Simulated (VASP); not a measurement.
A run of VASP 6.6.1:

The input INCAR:

```
ALGO = Fast
DIPOL = 0.5 0.5 0.502
EDIFF = 1E-7
ENCUT = 520
GGA = PE
IDIPOL = 3
ISIF = 2
ISMEAR = 0
IVDW = 12
LASPH = T
LCHARG = F
LDIPOL = T
LREAL = Auto
LWAVE = F
NBANDS = 54
NELM = 80
PREC = Accurate
SIGMA = 0.1
```

KPOINTS

```
k-points
0
Gamma
  6 6 1
```

POSCAR

```
ScAl3
1.0
    5.7258802750      0.0000000000      0.0000000000
   -2.8629401375      4.9587577772      0.0000000000
    0.0000000000      0.0000000000     24.0127425010
Sc Al
4 12
Direct
    0.6666666667      0.3333333333      0.3539787261
    0.3333333333      0.6666666667      0.4513262420
    0.0000000000      0.0000000000      0.5486216068
    0.6666666667      0.3333333333      0.6465149709
    0.1666666667      0.3333333333      0.3539787261
    0.1666666667      0.8333333333      0.3539787261
    0.6666666667      0.8333333333      0.3539787261
    0.8333333333      0.6666666667      0.4513262420
    0.8333333333      0.1666666667      0.4513262420
    0.3333333333      0.1666666667      0.4513262420
    0.4968699664     -0.0062600673      0.5512362013
    0.4968699664      0.5031300336      0.5512362013
    0.0062600673      0.5031300336      0.5512362013
    0.1682508977      0.3365017955      0.6535419568
    0.1682508977      0.8317491023      0.6535419568
    0.6634982045      0.8317491023      0.6535419568
```

Potentials or basis: VASP PAW PBE potentials, release 64 (Sc_sv, Al).

The run is started by

```console
$ cat potpaw_PBE.64/Sc_sv/POTCAR potpaw_PBE.64/Al/POTCAR > POTCAR
$ mpirun -np 1 vasp_std > vasp.out
```

Hardware: 1 thread of Intel Xeon 6975P-C, on a shared host.

How long does it take, and how much memory?

Wall time 16 min on 1 thread of Intel Xeon 6975P-C, with other jobs on the host, peak memory 0.86 GiB. Counts: scf iterations 30, k points 7.
